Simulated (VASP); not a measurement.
Wanted: the native input for a VASP 6.6.1 run.

```
Task                   : single point
Functional             : PBE
Potentials or basis    : VASP PAW PBE potentials, release 64 (Cs_sv, Cl)
Cutoff                 : 500 eV
k mesh                 : 6 × 6 × 6
Occupations            : gaussian, width 0.05 eV
Spin                   : no spin polarisation
Dipole correction      : no
Further INCAR settings : ALGO = Normal; EDIFF = 1e-06; NBANDS = 15
```

The structure of CsCl lies in POSCAR:

```
CsCl
1.0
    4.1230000000      0.0000000000      0.0000000000
    0.0000000000      4.1230000000      0.0000000000
    0.0000000000      0.0000000000      3.9168500000
Cs Cl
1 1
Direct
    0.0000000000      0.0000000000      0.0000000000
    0.5000000000      0.5000000000      0.5000000000
```

This cell differs from its parent crystal: strain +0.000 along x and y, -0.050 along z.

These files were run (other wordings do the same):

INCAR

```
ALGO = Normal
EDIFF = 1E-6
ENCUT = 500
GGA = PE
GGA_COMPAT = F
ISIF = 2
ISMEAR = 0
LASPH = T
LCHARG = T
LELF = T
LREAL = F
LVHAR = T
LWAVE = F
NBANDS = 15
NELM = 120
PREC = Accurate
SIGMA = 0.05
```

KPOINTS

```
k-points
0
Gamma
  6 6 6
```

Potentials or basis: VASP PAW PBE potentials, release 64 (Cs_sv, Cl).

Launch:

```bash
$ cat potpaw_PBE.64/Cs_sv/POTCAR potpaw_PBE.64/Cl/POTCAR > POTCAR
$ mpirun -np 1 vasp_std > vasp.out
```

Results of the run:

| Item | Value |
| --- | --- |
| Pressure | 2.2 GPa |
| Band gap on the k mesh | 5.15 eV, direct |

Caveat: the cell differs from its parent crystal (strain +0.000 along x and y, -0.050 along z); spin-orbit coupling is left out, which moves the levels of the heavy elements.

It took 40 s on 1 thread of Intel Xeon 8259CL, on a shared host, peak memory 0.18 GiB.
